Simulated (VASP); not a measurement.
# Ti (I4/mmm) in VASP: single point with LDA

Aim: the single point of Ti with LDA.

All numbers are computed with VASP 6.6.1; they aren't measurements. Logs are shortened: lines on timing, memory, paths and dates and some standing lists are left out, and cuts for length are marked.

**1. The cell of the first run**

Symmetry: I4/mmm, No. 139, tetragonal system. Conventional cell: a = 2.829 Å, b = 2.829 Å, c = 4.322 Å, α = 90.00°, β = 90.00°, γ = 90.00°. Ti (site symmetry 4/mmm) has 12 Ti at 2.83 to 2.94 Å within 3.7 Å.

**2. Single point, LDA (17.29 Å³/atom)**

The input, INCAR:

```
SYSTEM = Ti
  PREC = Accurate
  ENCUT = 520
  EDIFF = 1E-6
  ISMEAR = 0
  SIGMA = 0.15
  LREAL = .False.
  LASPH = .True.
  NELM = 60
  ALGO = Fast
  ISIF = 2
  LWAVE = .False.
  LCHARG = .False.
  GGA = CA
  NBANDS = 12
```

The input, KPOINTS:

```
regular mesh
0
Gamma
  22 22 22
  0 0 0
```

The input, POSCAR:

```
Ti
1.0
    0.0000000000      2.0003547768      2.1609832653
    2.0003547768      0.0000000000      2.1609832653
    2.0003547768      2.0003547768      0.0000000000
Ti
1
Direct
    0.0000000000      0.0000000000      0.0000000000
```

Potentials or basis: VASP PAW LDA potentials, release 64 (Ti_sv).

Command:

```sh
$ cat potpaw_LDA.64/Ti_sv/POTCAR > POTCAR
$ mpirun -np 1 vasp_std > vasp.out
```

OUTCAR:

```text
SYSTEM = Ti
   PREC = Accurate
   ENCUT = 520
   EDIFF = 1E-6
   ISMEAR = 0
   LREAL = .False.
   LASPH = .True.
   NELM = 60
   ISIF = 2
   GGA = CA

 ion  position               nearest neighbor table
   1  0.000  0.000  0.000-

  LATTYP: Found a body centered tetragonal cell.
 ALAT       =     2.8289288549
 C/A-ratio  =     1.5277749114

  Lattice vectors:

 A1 = (  -2.0003547768,   0.0000000000,   2.1609832653)
 A2 = (   2.0003547768,   0.0000000000,   2.1609832653)
 A3 = (   0.0000000000,   2.0003547768,  -2.1609832653)

Analysis of symmetry for initial positions (statically):
=====================================================================
 Subroutine PRICEL returns:
 Original cell was already a primitive cell.

 Routine SETGRP: Setting up the symmetry group for a
 body centered tetragonal supercell.

 Subroutine GETGRP returns: Found 16 space group operations
 (whereof 16 operations were pure point group operations)
 out of a pool of 16 trial point group operations.

The static configuration has the point symmetry D_4h.

Analysis of symmetry for dynamics (positions and initial velocities):
=====================================================================
 Subroutine PRICEL returns:
 Original cell was already a primitive cell.

 Routine SETGRP: Setting up the symmetry group for a
 body centered tetragonal supercell.

 Subroutine GETGRP returns: Found 16 space group operations
 (whereof 16 operations were pure point group operations)
 out of a pool of 16 trial point group operations.

The dynamic configuration has the point symmetry D_4h.

 Subroutine INISYM returns: Found 16 space group operations
 (whereof 16 operations are pure point group operations),
 and found     1 'primitive' translations

----------------------------------------------------------------------------------------

                                     Primitive cell

  volume of cell :      17.2940

  direct lattice vectors                    reciprocal lattice vectors
     0.000000000  2.000354777  2.160983265    -0.249955661  0.249955661  0.231376155
     2.000354777  0.000000000  2.160983265     0.249955661 -0.249955661  0.231376155
     2.000354777  2.000354777  0.000000000     0.249955661  0.249955661 -0.231376155

  length of vectors
     2.944701667  2.944701667  2.828928855     0.422481467  0.422481467  0.422481467

  position of ions in fractional coordinates (direct lattice)
     0.000000000  0.000000000  0.000000000

  ion indices of the primitive-cell ions
   primitive index   ion index
                 1           1

----------------------------------------------------------------------------------------

 KPOINTS: regular mesh

Automatic generation of k-mesh.
 Grid dimensions read from file:
 generate k-points for:   22   22   22

 Generating k-lattice:

  Cartesian coordinates                     Fractional coordinates (reciprocal lattice)
    -0.011361621  0.011361621  0.010517098     0.045454545 -0.000000000  0.000000000
     0.011361621 -0.011361621  0.010517098    -0.000000000  0.045454545  0.000000000
     0.011361621  0.011361621 -0.010517098     0.000000000  0.000000000  0.045454545

  Length of vectors
     0.019203703  0.019203703  0.019203703

  Shift w.r.t. Gamma in fractional coordinates (k-lattice)
     0.000000000  0.000000000  0.000000000

 Subroutine IBZKPT returns following result:
 ===========================================

 Found    834 irreducible k-points:

 Following reciprocal coordinates:
            Coordinates               Weight
  0.000000  0.000000  0.000000      1.000000
  0.045455 -0.000000  0.000000      8.000000
  0.090909 -0.000000  0.000000      8.000000
  0.136364 -0.000000  0.000000      8.000000
  0.181818 -0.000000  0.000000      8.000000
  0.227273  0.000000  0.000000      8.000000
[... 16 lines left out ...]
  0.500000  0.045455  0.000000      8.000000
 -0.454545  0.045455  0.000000      8.000000
 [... further k-points ...]
   k-points           NKPTS =    834   k-points in BZ     NKDIM =    834   number of bands    NBANDS=     12
   number of dos      NEDOS =    301   number of ions     NIONS =      1
   total plane-waves  NPLWV =  13824
   dimension x,y,z NGX =    24 NGY =   24 NGZ =   24
   dimension x,y,z NGXF=    48 NGYF=   48 NGZF=   48
   ions per type =               1
   NGX,Y,Z   is equivalent  to a cutoff of  13.55, 13.55, 14.10 a.u.
   NGXF,Y,Z  is equivalent  to a cutoff of  27.10, 27.10, 28.21 a.u.
 SYSTEM =  Ti
   PREC   = accura    normal or accurate (medium, high low for compatibility)
   ISTART =      0    job   : 0-new  1-cont  2-samecut
   ICHARG =      2    charge: 1-file 2-atom 10-const
   ISPIN  =      1    spin polarized calculation?
   LNONCOLLINEAR =      F non collinear calculations
   LSORBIT =      F    spin-orbit coupling
   LASPH  =      T    aspherical Exc in radial PAW
   ENCUT  =  520.0 eV  38.22 Ry    6.18 a.u.   5.48  5.48  5.26*2*pi/ulx,y,z
   NELM   =     60;   NELMIN=  2; NELMDL= -5     # of ELM steps
   EDIFF  = 0.1E-05   stopping-criterion for ELM
   LREAL  =      F    real-space projection
   EDIFFG = 0.1E-04   stopping-criterion for IOM
   NSW    =      0    number of steps for IOM
   IBRION =     -1    ionic relax: 0-MD 1-quasi-New 2-CG
   NFREE  =      0    steps in history (QN), initial steepest desc. (CG)
   ISIF   =      2    stress and relaxation
   ISYM   =      2    0-nonsym 1-usesym 2-fastsym
   POTIM  = 0.5000    time-step for ionic-motion
   TEBEG  =    0.0;   TEEND  =   0.0 temperature during run
   PSTRESS=    0.0 pullay stress
   NELECT =      12.0000    total number of electrons
   NUPDOWN=      -1.0000    fix difference up-down
   EMIN   =  10.00;   EMAX   =-10.00  energy-range for DOS
   EFERMI =   0.00;   METHOD = LEGACY
   ISMEAR =     0;   SIGMA  =   0.15  broadening in eV -4-tet -1-fermi 0-gaus
   EFERMI_NEDOS =   21; number of points for ismear=-14 and -15
   IALGO  =     68    algorithm
   IMIX   =      4    mixing-type and parameters
     AMIX     =   0.40;   BMIX     =  1.00
     AMIX_MAG =   1.60;   BMIX_MAG =  1.00
  volume/ion in A,a.u.               =      17.29       116.71
  Fermi-wavevector in a.u.,A,eV,Ry     =   1.449339  2.738854 28.580189  2.100585
  Thomas-Fermi vector in A             =   2.567077
   LORBIT       =      0    0 simple, 1 ext, 2 COOP (PROOUT), +10 PAW based schemes
   GGA     = CA    functional components
   LHFCALC =     F    Hartree Fock is set to
   AEXX    =    0.0000 exact exchange contribution
   IVDW    =     0    specifies the selected vdW correction
   LEPSILON=     F    determine dielectric tensor
   LRPA    =     F    only Hartree local field effects (RPA)
 non-spin polarized calculation
 RMM-DIIS sequential band-by-band and
 Gauss-broadening in eV      SIGMA  =   0.15
  energy-cutoff  :      520.00
  volume of cell :       17.29
 maximum number of plane-waves:       483
 NGX is ok and might be reduce to    24

 number of electron      12.0000002 magnetization

 Free energy of the ion-electron system (eV)
  ---------------------------------------------------
  ext. energy  EPLUGINS =         0.00000000
  ---------------------------------------------------
  free energy    TOTEN  =        -8.46723357 eV

  energy without entropy =       -8.44533842  energy(sigma->0) =       -8.45628599

 E-fermi :   8.0080     XC(G=0): -11.8044

 val. band max:        8.0079416072   @ k =  -0.1364   0.0455   0.1818
 cond. band min:       8.0104285062   @ k =  -0.4545   0.1818   0.3636
 fundamental gap:      0.0024868990
 Fermi energy:         8.0080196464

 k-point     1 :       0.0000    0.0000    0.0000
  band No.  band energies     occupation
      1     -47.9848      2.00000
      2     -24.2201      2.00000
      3     -24.2002      2.00000
      4     -24.2002      2.00000
      5       2.0030      2.00000
      6       8.4655      0.00002
      7       9.1145      0.00000
      8       9.1145      0.00000
      9      10.0794      0.00000
     10      10.8328      0.00000
     11      23.4945      0.00000
     12      26.6818      0.00000

 k-point     2 :       0.0455   -0.0000    0.0000
  band No.  band energies     occupation
      1     -47.9822      2.00000
      2     -24.2275      2.00000
      3     -24.2103      2.00000
      4     -24.2013      2.00000
      5       2.0707      2.00000
      6       8.4749      0.00001
      7       9.0869      0.00000
      8       9.1392      0.00000
      9      10.0705      0.00000
     10      10.8107      0.00000
     11      23.5493      0.00000
     12      26.5552      0.00000

 k-point     3 :       0.0909   -0.0000    0.0000
  band No.  band energies     occupation
      1     -47.9744      2.00000
      2     -24.2652      2.00000
      3     -24.2233      2.00000
      4     -24.2045      2.00000
      5       2.2708      2.00000
      6       8.4843      0.00001
      7       9.0206      0.00000
      8       9.2086      0.00000
      9      10.0551      0.00000
     10      10.7509      0.00000
     11      23.6687      0.00000
     12      25.9006      0.00000
[... 286 lines left out ...]
 k-point    23 :       0.5000    0.0455    0.0000
  band No.  band energies     occupation
      1     -47.8514      2.00000
      2     -24.9061      2.00000
      3     -24.3458      2.00000
      4     -24.2566      2.00000
      5       5.4812      2.00000
      6       8.3390      0.00180
      7       8.7454      0.00000
      8       9.1221      0.00000
      9      11.4732      0.00000
     10      11.8036      0.00000
     11      16.2997      0.00000
     12      22.4369      0.00000

 k-point    24 :      -0.4545    0.0455    0.0000
  band No.  band energies     occupation
      1     -47.8517      2.00000
      2     -24.9054      2.00000
      3     -24.3465      2.00000
      4     -24.2538      2.00000
      5       5.4761      2.00000
      6       8.3801      0.00045
      7       8.6830      0.00000
      8       9.1183      0.00000
      9      11.4154      0.00000
     10      11.8474      0.00000
     11      16.3517      0.00000
     12      22.4335      0.00000

 [... further k-points ...]

------------------------ aborting loop because EDIFF is reached ----------------------------------------

  FORCE on cell =-STRESS in cart. coord.  units (eV):
  Direction    XX          YY          ZZ          XY          YZ          ZX
  --------------------------------------------------------------------------------------
  -------------------------------------------------------------------------------------
  Total       -0.8154963     -0.8154963     -1.0500929      0.0000000      0.0000000      0.0000000
  in kB      -75.5504626    -75.5504626    -97.2843212      0.0000000      0.0000000      0.0000000
  external PRESSURE =     -82.7950822 kB  Pullay stress =       0.0000000 kB

 VOLUME and BASIS-vectors are now :
 -----------------------------------------------------------------------------
  energy-cutoff  :      520.00
  volume of cell :       17.29
      direct lattice vectors                 reciprocal lattice vectors
     0.000000000  2.000354777  2.160983265    -0.249955661  0.249955661  0.231376155
     2.000354777  0.000000000  2.160983265     0.249955661 -0.249955661  0.231376155
     2.000354777  2.000354777  0.000000000     0.249955661  0.249955661 -0.231376155

 POSITION                                       TOTAL-FORCE (eV/Angst)
 -----------------------------------------------------------------------------------
      0.00000      0.00000      0.00000         0.000000     -0.000000      0.000000
 -----------------------------------------------------------------------------------
    total drift:                                0.000000      0.000000      0.000000

  FREE ENERGIE OF THE ION-ELECTRON SYSTEM (eV)
  ---------------------------------------------------
  free  energy   TOTEN  =        -8.4672335677 eV

  energy  without entropy=       -8.4453384204  energy(sigma->0) =       -8.45628599
```

Wall time 1.9 min (1 thread of Intel Xeon Platinum 8559C (Emerald Rapids), shared host); peak memory 0.27 GiB.

Results:

| Item | Value |
| --- | --- |
| Free energy | -8.4672 eV |
| Pressure | -8.3 GPa |
| Band gap on the k mesh | zero (bands 6 and 7 overlap by 1.19 eV) |

Stress tensor (GPa, compression positive):
```
-7.56  0.00  0.00
 0.00 -7.56  0.00
 0.00  0.00 -9.73
```

Levels at points of the mesh, in eV from the Fermi level:
```csv
k point,band 2,band 3,band 4,band 5,band 6,band 7,band 8,band 9,band 10,band 11
"(0.00, 0.00, 0.00)",-32.23,-32.21,-32.21,-6.01,0.46,1.11,1.11,2.07,2.82,15.49
"(0.50, 0.00, 0.00)",-32.92,-32.35,-32.26,-2.57,0.42,0.79,1.07,3.46,3.70,8.27
"(0.50, 0.50, 0.00)",-32.86,-32.40,-32.40,-2.61,-1.62,2.07,3.60,3.85,3.85,9.71
"(0.50, 0.00, 0.50)",-32.88,-32.55,-32.44,-2.56,-1.73,3.44,3.50,3.62,4.13,11.20
```

Caveat: the cell stands under tension.
